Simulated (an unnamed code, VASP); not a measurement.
## GaN: VASP beside the unnamed code

```
CELL_PARAMETERS angstrom
0.00000 2.13524 2.10321
2.13524 0.00000 2.10321
2.13524 2.13524 0.00000
ATOMIC_POSITIONS crystal
Ga 0.00000 0.00000 0.00000
N 0.50000 0.50000 0.50000
```

Change from the starting cell: strain +0.000 along x and y, -0.015 along z, atoms carried along.

Alike in both runs: task single point; functional LDA; k mesh 14 × 14 × 14; occupations gaussian, width 0.03 eV; no spin polarisation.

```csv
,VASP,unnamed code
version,VASP 6.6.1,unnamed code
potentials or method,"VASP PAW LDA potentials, release 64 (Ga_d, N_h)","scalar-relativistic, plane waves, PAW"
plane-wave cutoff (eV),1330,420
valence electrons in the cell,18,18
```

VASP gave:

```
gap on the k mesh at the Fermi level (eV)                     : 0.21
least direct gap on the mesh (eV)                             : 2.59
pressure (GPa)                                                : -9.7
traceless stress, the component that is largest in VASP (GPa) : 1.54
```

Problem. Estimate the unnamed code's values.

Solution. gap on the k mesh at the Fermi level (eV): 0.19; least direct gap on the mesh (eV): 2.56; pressure (GPa): -10.7; traceless stress, the component that is largest in VASP (GPa): 1.45.

LDA's correlation is that of Perdew and Zunger in VASP and of Perdew and Wang (1992) in the unnamed code.
